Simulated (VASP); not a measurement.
## RbBr: elastic constants with PBEsol

Crystal: RbBr.

```
Rb Br
1.0
     3.94987    0.00000    0.00000
     0.00000    3.94987    0.00000
     0.00000    0.00000    3.94987
Rb Br
1 1
Direct
  0.00000 0.00000 0.00000
  0.50000 0.50000 0.50000
```

```
Program                   : VASP 6.6.1
Task                      : elastic constants
Functional                : PBEsol
Potentials or basis       : VASP PAW PBE potentials, release 64 (Rb_sv, Br)
Cutoff                    : 600 eV
k mesh                    : 6 × 6 × 6
Occupations               : gaussian, width 0.01 eV
Spin                      : no spin polarisation
Dipole correction         : no
Ions in elastic constants : relaxed
Further INCAR settings    : ALGO = Normal; EDIFF = 1e-08; IBRION = 6; POTIM = 0.015; NSW = 1; ISIF = 3
```

```yaml
Elastic_constants_C11_C12_C44: 49, 16, 14 GPa
Voigt_bulk_modulus: 27 GPa
Highest_phonon_frequency_at_Γ_LO-TO_splitting_left_out: 97 cm⁻¹
```

Phonon frequencies in cm⁻¹ (negative: imaginary):
```tsv
q point	frequencies
(0.000, 0.000, 0.000)	0 0 0 97 97 97
```

Elastic tensor in Voigt notation (GPa, in the Cartesian axes of the cell as first typed):
```
49 16 16  0  0  0
16 49 16  0  0  0
16 16 49  0  0  0
 0  0  0 14  0  0
 0  0  0  0 14  0
 0  0  0  0  0 14
```

Clamped-ion elastic tensor (GPa):
```
49 16 16  0  0  0
16 49 16  0  0  0
16 16 49  0  0  0
 0  0  0 14  0  0
 0  0  0  0 14  0
 0  0  0  0  0 14
```

Run time: 3.3 min on 1 thread of Intel(R) Xeon(R) 6975P-C (Granite Rapids) (shared host), peak memory 0.28 GiB.

Pressure term: the cell is under a pressure of 2.1 GPa, the mean of the first three numbers on OUTCAR's first "in kB" line. VASP's IBRION = 6 tables leave the pressure out of the nine constants of the upper-left block (C11, C12, …, C33). This is a convention, and it matters only for a stressed cell: the moduli and the test of stability need the slopes of stress against strain, which include it. So 2.1 GPa was added to those nine, and the others, such as C44, are unchanged. That makes C11 49 GPa in place of 47, and the Voigt bulk modulus 27 GPa in place of 25.

Caveat: the cell is under stress, which shifts elastic constants; the PAW data sets were made with another functional, which shifts forces and pressure a little.
